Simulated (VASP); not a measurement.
# C (I4_1/amd) in VASP: relaxation of cell and atoms with PBE

Aim: the relaxation of cell and atoms of C with PBE.

Everything below comes from runs of VASP 6.6.1. Logs are shortened: lines on timing, memory, paths and dates and some standing lists are left out, and cuts for length are marked.

## (1) The cell of the first run

It takes space group I4_1/amd (No. 141, tetragonal). Conventional cell: a = 2.745 Å, b = 2.745 Å, c = 1.665 Å, α = 90.00°, β = 90.00°, γ = 90.00°. C (site symmetry -4m2) has 10 C at 1.43 to 1.86 Å within 1.9 Å.

## (2) Relaxation of cell and atoms, PBE, target pressure 600 GPa, at which the enthalpy is minimised

The input, INCAR:

```
ALGO = Normal
EDIFF = 1E-7
EDIFFG = -0.005
ENCUT = 600
GGA = PE
IBRION = 2
ISIF = 3
ISMEAR = -1
LASPH = T
LCHARG = F
LREAL = F
LWAVE = F
NELM = 60
NSW = 32
PREC = Accurate
PSTRESS = 6000.0
SIGMA = 0.08
```

The input, KPOINTS:

```
k-points
0
Gamma
  28 28 28
```

The input, POSCAR:

```
C
1.0
   -1.3724465907      1.3724465907      0.8323423610
    1.3724465907     -1.3724465907      0.8323423610
    1.3724465907      1.3724465907     -0.8323423610
C
2
Direct
   -0.3750000000     -0.1250000000     -0.2500000000
    0.3750000000      0.1250000000      0.2500000000
```

Potentials or basis: VASP PAW PBE potentials, release 64 (C).

Command:

```sh
$ cat potpaw_PBE.64/C/POTCAR > POTCAR
$ mpirun -np 1 vasp_std > vasp.out
```

OUTCAR:

```text
EDIFF = 1E-7
   EDIFFG = -0.005
   ENCUT = 600
   GGA = PE
   IBRION = 2
   ISIF = 3
   ISMEAR = -1
   LASPH = T
   LREAL = F
   NELM = 60
   NSW = 32
   PREC = Accurate
   PSTRESS = 6000.0

 ion  position               nearest neighbor table
   1  0.625  0.875  0.750-   2 1.43   2 1.43   2 1.43   2 1.43   2 1.86   2 1.86   2 1.86   2 1.86

   2  0.375  0.125  0.250-   1 1.43   1 1.43   1 1.43   1 1.43   1 1.86   1 1.86   1 1.86   1 1.86

  LATTYP: Found a body centered tetragonal cell.
 ALAT       =     2.7448931814
 C/A-ratio  =     0.6064661216

  Lattice vectors:

 A1 = (  -1.3724465907,   1.3724465907,   0.8323423610)
 A2 = (   1.3724465907,  -1.3724465907,   0.8323423610)
 A3 = (   1.3724465907,   1.3724465907,  -0.8323423610)

Analysis of symmetry for initial positions (statically):
=====================================================================
 Subroutine PRICEL returns:
 Original cell was already a primitive cell.

 Routine SETGRP: Setting up the symmetry group for a
 body centered tetragonal supercell.

 Subroutine GETGRP returns: Found 16 space group operations
 (whereof  4 operations were pure point group operations)
 out of a pool of 16 trial point group operations.

The static configuration has the point symmetry C_2h.
 The point group associated with its full space group is D_4h.

Analysis of symmetry for dynamics (positions and initial velocities):
=====================================================================
 Subroutine PRICEL returns:
 Original cell was already a primitive cell.

 Routine SETGRP: Setting up the symmetry group for a
 body centered tetragonal supercell.

 Subroutine GETGRP returns: Found 16 space group operations
 (whereof  4 operations were pure point group operations)
 out of a pool of 16 trial point group operations.

The dynamic configuration has the point symmetry C_2h.
 The point group associated with its full space group is D_4h.

 Subroutine INISYM returns: Found 16 space group operations
 (whereof  4 operations are pure point group operations),
 and found     1 'primitive' translations

----------------------------------------------------------------------------------------

                                     Primitive cell

  volume of cell :       6.2712

  direct lattice vectors                    reciprocal lattice vectors
    -1.372446591  1.372446591  0.832342361     0.000000000  0.364312902  0.600714350
     1.372446591 -1.372446591  0.832342361     0.364312902  0.000000000  0.600714350
     1.372446591  1.372446591 -0.832342361     0.364312902  0.364312902  0.000000000

  length of vectors
     2.111874308  2.111874308  2.111874308     0.702553642  0.702553642  0.515216247

  position of ions in fractional coordinates (direct lattice)
     0.625000000  0.875000000  0.750000000
     0.375000000  0.125000000  0.250000000

  ion indices of the primitive-cell ions
   primitive index   ion index
                 1           1
                 2           2

----------------------------------------------------------------------------------------

 KPOINTS: k-points

Automatic generation of k-mesh.
 Grid dimensions read from file:
 generate k-points for:   28   28   28

 Generating k-lattice:

  Cartesian coordinates                     Fractional coordinates (reciprocal lattice)
     0.000000000  0.013011175  0.021454084     0.035714286  0.000000000  0.000000000
     0.013011175  0.000000000  0.021454084     0.000000000  0.035714286  0.000000000
     0.013011175  0.013011175  0.000000000     0.000000000  0.000000000  0.035714286

  Length of vectors
     0.025091202  0.025091202  0.018400580

  Shift w.r.t. Gamma in fractional coordinates (k-lattice)
     0.000000000  0.000000000  0.000000000

 Subroutine IBZKPT returns following result:
 ===========================================

 Found   1639 irreducible k-points:

 Following reciprocal coordinates:
            Coordinates               Weight
  0.000000  0.000000  0.000000      1.000000
  0.035714  0.000000 -0.000000      8.000000
  0.071429  0.000000 -0.000000      8.000000
  0.107143  0.000000  0.000000      8.000000
  0.142857 -0.000000  0.000000      8.000000
  0.178571  0.000000 -0.000000      8.000000
[... 16 lines left out ...]
  0.285714  0.035714 -0.000000     16.000000
  0.321429  0.035714 -0.000000     16.000000
 [... further k-points ...]
   k-points           NKPTS =   1639   k-points in BZ     NKDIM =   1639   number of bands    NBANDS=      8
   number of dos      NEDOS =    301   number of ions     NIONS =      2
   total plane-waves  NPLWV =   5832
   dimension x,y,z NGX =    18 NGY =   18 NGZ =   18
   dimension x,y,z NGXF=    36 NGYF=   36 NGZF=   36
   ions per type =               2
   NGX,Y,Z   is equivalent  to a cutoff of  14.17, 14.17, 14.17 a.u.
   NGXF,Y,Z  is equivalent  to a cutoff of  28.34, 28.34, 28.34 a.u.
 SYSTEM =  unknown system
   PREC   = accura    normal or accurate (medium, high low for compatibility)
   ISTART =      0    job   : 0-new  1-cont  2-samecut
   ICHARG =      2    charge: 1-file 2-atom 10-const
   ISPIN  =      1    spin polarized calculation?
   LNONCOLLINEAR =      F non collinear calculations
   LSORBIT =      F    spin-orbit coupling
   LASPH  =      T    aspherical Exc in radial PAW
   ENCUT  =  600.0 eV  44.10 Ry    6.64 a.u.   4.22  4.22  4.22*2*pi/ulx,y,z
   NELM   =     60;   NELMIN=  2; NELMDL= -5     # of ELM steps
   EDIFF  = 0.1E-06   stopping-criterion for ELM
   LREAL  =      F    real-space projection
   EDIFFG = -.5E-02   stopping-criterion for IOM
   NSW    =     32    number of steps for IOM
   IBRION =      2    ionic relax: 0-MD 1-quasi-New 2-CG
   NFREE  =      1    steps in history (QN), initial steepest desc. (CG)
   ISIF   =      3    stress and relaxation
   ISYM   =      2    0-nonsym 1-usesym 2-fastsym
   POTIM  = 0.5000    time-step for ionic-motion
   TEBEG  =    0.0;   TEEND  =   0.0 temperature during run
   PSTRESS= 6000.0 pullay stress
   NELECT =       8.0000    total number of electrons
   NUPDOWN=      -1.0000    fix difference up-down
   EMIN   =  10.00;   EMAX   =-10.00  energy-range for DOS
   EFERMI =   0.00;   METHOD = LEGACY
   ISMEAR =    -1;   SIGMA  =   0.08  broadening in eV -4-tet -1-fermi 0-gaus
   EFERMI_NEDOS =   21; number of points for ismear=-14 and -15
   IALGO  =     38    algorithm
   IMIX   =      4    mixing-type and parameters
     AMIX     =   0.40;   BMIX     =  1.00
     AMIX_MAG =   1.60;   BMIX_MAG =  1.00
  volume/ion in A,a.u.               =       3.14        21.16
  Fermi-wavevector in a.u.,A,eV,Ry     =   1.775499  3.355207 42.890980  3.152398
  Thomas-Fermi vector in A             =   2.841281
   LORBIT       =      0    0 simple, 1 ext, 2 COOP (PROOUT), +10 PAW based schemes
   GGA     = PE    functional components
   LHFCALC =     F    Hartree Fock is set to
   AEXX    =    0.0000 exact exchange contribution
   IVDW    =     0    specifies the selected vdW correction
   LEPSILON=     F    determine dielectric tensor
   LRPA    =     F    only Hartree local field effects (RPA)
 conjugate gradient relaxation of ions
 non-spin polarized calculation
  energy-cutoff  :      600.00
  volume of cell :        6.27
 maximum number of plane-waves:       224
 NGX is ok and might be reduce to    18

--------------------------------------- Ionic step        1  -------------------------------------------

 number of electron       8.0000000 magnetization

 Free energy of the ion-electron system (eV)
  ---------------------------------------------------
  ext. energy  EPLUGINS =         0.00000000
  ---------------------------------------------------
  free energy    TOTEN  =        -7.25000989 eV

  energy without entropy =       -7.24586653  energy(sigma->0) =       -7.24793821

------------------------ aborting loop because EDIFF is reached ----------------------------------------

  FORCE on cell =-STRESS in cart. coord.  units (eV):
  Direction    XX          YY          ZZ          XY          YZ          ZX
  --------------------------------------------------------------------------------------
  -------------------------------------------------------------------------------------
  Total       23.5914303     23.5914303     23.5520237     -0.0000000      0.0000000      0.0000000
  in kB     6027.1494483   6027.1494483   6017.0818351     -0.0000000      0.0000000      0.0000000
  external PRESSURE =      23.7935772 kB  Pullay stress =    6000.0000000 kB
[... 137 lines left out ...]
  enthalpy is  TOTEN    =        16.2351001267 eV   P V=       23.5113425427

--------------------------------------- Ionic step        5  -------------------------------------------

 number of electron       8.0000000 magnetization

 Free energy of the ion-electron system (eV)
  ---------------------------------------------------
  ext. energy  EPLUGINS =         0.00000000
  ---------------------------------------------------
  free energy    TOTEN  =        -7.27497122 eV

  energy without entropy =       -7.27082185  energy(sigma->0) =       -7.27289654

 E-fermi :  22.2222     XC(G=0): -16.9346

 val. band max:       22.2118828164   @ k =  -0.1071  -0.2857   0.1071
 cond. band min:      22.2261993736   @ k =   0.4643   0.4643  -0.0000
 fundamental gap:      0.0143165572
 Fermi energy:        22.2221729908

 k-point     1 :       0.0000    0.0000    0.0000
  band No.  band energies     occupation
      1     -10.6012      2.00000
      2      14.2213      2.00000
      3      14.2213      2.00000
      4      30.2517      0.00000
      5      31.2070      0.00000
      6      35.2003      0.00000
      7      35.4220      0.00000
      8      40.0184      0.00000
[... 243 lines left out ...]
 k-point    24 :       0.3214    0.0357   -0.0000
  band No.  band energies     occupation
      1      -3.5952      2.00000
      2      13.8283      2.00000
      3      13.9166      2.00000
      4      15.8229      2.00000
      5      24.1399      0.00000
      6      28.6826      0.00000
      7      34.9546      0.00000
      8      38.7843      0.00000

 [... further k-points ...]

------------------------ aborting loop because EDIFF is reached ----------------------------------------

  FORCE on cell =-STRESS in cart. coord.  units (eV):
  Direction    XX          YY          ZZ          XY          YZ          ZX
  --------------------------------------------------------------------------------------
  -------------------------------------------------------------------------------------
  Total       23.5096606     23.5096606     23.5044334     -0.0000000      0.0000000      0.0000000
  in kB     5999.8959127   5999.8959127   5998.5618790     -0.0000000      0.0000000      0.0000000
  external PRESSURE =      -0.5487652 kB  Pullay stress =    6000.0000000 kB
[... 17 lines left out ...]
  FREE ENERGIE OF THE ION-ELECTRON SYSTEM (eV)
  ---------------------------------------------------
  free  energy   TOTEN  =        -7.2749712234 eV

  energy  without entropy=       -7.2708218492  energy(sigma->0) =       -7.27289654

  enthalpy is  TOTEN    =        16.2350972492 eV   P V=       23.5100684727

 reached required accuracy - stopping structural energy minimisation
```

Run time: 84 s. Hardware: 1 thread of Intel Xeon 6975P-C (Granite Rapids), shared host; peak memory 0.19 GiB.

Results:

```yaml
Free_energy: -7.2750 eV
Relaxed_volume: 3.14 Å³/atom
Relaxed_cell: a = 2.113 Å, b = 2.113 Å, c = 2.113 Å, α = 98.93°, β = 98.93°, γ = 133.60°
Space_group_after_relaxing_to_0.1_Å: I4_1/amd (No. 141)
Energy_change_on_relaxing_the_run_minimises_the_enthalpy: -12.5 meV/atom
Ionic_steps: 5
Pressure_after_relaxing: 599.9 GPa
Band_gap_on_the_k_mesh: zero (bands 4 and 5 overlap by 18.63 eV)
```

Stress tensor (GPa, compression positive):
```
599.99   0.00   0.00
  0.00 599.99   0.00
  0.00   0.00 599.86
```

The path:
```tsv
step	energy change (eV)	largest force (eV/Å)	pressure (GPa)	volume (Å³)
1	0.0000	0.0000	602.38	6.27
2	-0.1573	0.0000	587.63	6.31
3	-0.0257	0.0000	599.97	6.28
4	-0.0262	0.0000	599.92	6.28
5	-0.0250	0.0000	599.95	6.28
```

Final structure:
```
CELL_PARAMETERS angstrom
-1.37317 1.37317 0.83234
1.37317 -1.37317 0.83234
1.37317 1.37317 -0.83234
ATOMIC_POSITIONS crystal
C 0.62500 0.87500 0.75000
C 0.37500 0.12500 0.25000
```

Levels at points of the mesh, in eV from the Fermi level:
| k point | band 1 | band 2 | band 3 | band 4 | band 5 | band 6 | band 7 | band 8 |
| --- | --- | --- | --- | --- | --- | --- | --- | --- |
| (0.00, 0.00, 0.00) | -32.82 | -8.00 | -8.00 | 8.03 | 8.98 | 12.98 | 13.20 | 17.80 |
| (0.50, 0.00, 0.00) | -19.96 | -16.36 | -8.17 | -6.70 | 0.33 | 3.74 | 13.20 | 17.20 |
| (0.50, 0.50, 0.00) | -25.13 | -25.13 | 0.19 | 0.19 | 12.08 | 12.08 | 12.72 | 12.72 |
| (0.50, 0.50, 0.50) | -20.21 | -20.21 | -13.52 | -13.52 | 8.05 | 8.05 | 25.15 | 25.15 |

Caveat: the cell is relaxed towards a set pressure, so the run minimises the enthalpy, not the energy.
